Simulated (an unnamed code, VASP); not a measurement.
**One calculation of SiGe4W, two programs**

```
CELL_PARAMETERS angstrom
3.72768 0.00000 0.00000
-1.86384 3.22826 0.00000
0.00000 0.00000 7.96900
ATOMIC_POSITIONS crystal
Si 0.00000 0.00000 0.00000
Ge 0.33333 0.66667 0.74077
Ge 0.33333 0.66667 0.25923
Ge 0.66667 0.33333 0.74077
Ge 0.66667 0.33333 0.25923
W 0.00000 0.00000 0.50000
```

Change from the starting cell: species swapped into the TiNbB4 type (P6/mmm, No. 191).

Alike in both runs: task relaxation of cell and atoms; functional PBE; k mesh 6 × 6 × 2; occupations gaussian, width 0.1 eV; no spin polarisation.

```csv
,VASP,unnamed code
version,VASP 6.6.1,unnamed code
potentials or method,"VASP PAW PBE potentials, release 64 (Si, Ge_d, W_sv)","scalar-relativistic, plane waves, PAW"
plane-wave cutoff (eV),600,420
valence electrons in the cell,74,74
```

|  | VASP | unnamed code | unnamed code less VASP |
| --- | --- | --- | --- |
| gap on the k mesh at the Fermi level, each at its own relaxed structure (eV) | none | none | - |
| relaxed volume (Å³/atom) | 17.65 | 17.63 | -0.011 |
| relaxed length of the cell vector where the two differ most in proportion (Å) | 4.897 | 4.893 | -0.0044 |

A gap of «none» marks a metal or a gap that the smearing closes.

The k mesh is coarse, so the values compare programs but aren't converged. Neither program's run includes spin-orbit coupling.

How long it took:

|  | VASP | unnamed code |
| --- | --- | --- |
| wall time | not given | 55 s |
| run on | 1 core | 1 thread |
| processor | Intel Xeon 8259CL | Intel Xeon Gold 6455B (Sapphire Rapids) |
| launch command | `mpirun -np 1 vasp_std > vasp.out` | `dft run input.yaml --threads 1 --pin off --max-ram 2560MiB --backend cpu --events-out ev --progress --plain --runs-dir out` |

Each run was timed once on a shared host, so it is rough. The unnamed code's time covers its whole relaxation, of 20 steps. The unnamed code was a development build.
